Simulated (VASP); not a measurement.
Write the native input for VASP 6.6.1 that does the following.

```yaml
Task: single point
Functional: PBE
Dispersion: D3(BJ)
Potentials_or_basis: VASP PAW PBE potentials, release 64 (S, Hf_pv)
Cutoff: 400 eV
k_mesh: 12 × 12 × 1
Occupations: gaussian, width 0.04 eV
Spin: no spin polarisation
Dipole_correction: yes
Further_INCAR_settings: ALGO = Normal; EDIFF = 1e-06; NBANDS = 18; NELMDL = -8
```

The structure of HfS2 lies in POSCAR:

```
HfS2
1.0
    3.6178544928      0.0000000000      0.0000000000
   -1.8089272464      3.1331538979      0.0000000000
    0.0000000000      0.0000000000     28.3692380013
S Hf
2 1
Direct
    0.0000000000      0.0000000000      0.6542561831
    0.3333333333      0.6666666667      0.7575181767
    0.6666666667      0.3333333333      0.7066080380
```

One way to write it, as run:

INCAR

```
SYSTEM = HfS2
  PREC = Accurate
  ENCUT = 400
  EDIFF = 1E-6
  ISMEAR = 0
  SIGMA = 0.04
  LREAL = .False.
  LASPH = .True.
  NELM = 120
  ALGO = Normal
  ISIF = 2
  LWAVE = .False.
  LCHARG = .False.
  LDIPOL = .True.
  IDIPOL = 3
  DIPOL = 0.5 0.5 0.706
  GGA = PE
  IVDW = 12
  NBANDS = 18
  GGA_COMPAT = .False.
  NELMDL = -8
```

KPOINTS

```
Automatic mesh
0
Gamma
  12 12 1
  0 0 0
```

Potentials or basis: VASP PAW PBE potentials, release 64 (S, Hf_pv).

Command:

```sh
$ cat potpaw_PBE.64/S/POTCAR potpaw_PBE.64/Hf_pv/POTCAR > POTCAR
$ mpirun -np 1 vasp_std > vasp.out
```

It gave:

```
Largest force              : 0.362 eV/Å
Band gap on the k mesh     : 1.19 eV (least direct gap 2.07 eV)
Dispersion energy per atom : -0.228 eV
```

Caveat: spin-orbit coupling is left out, which moves the levels of the heavy elements.

Run time: 2.2 min on 1 thread of Intel Xeon 8481C (shared host), peak memory 0.33 GiB.
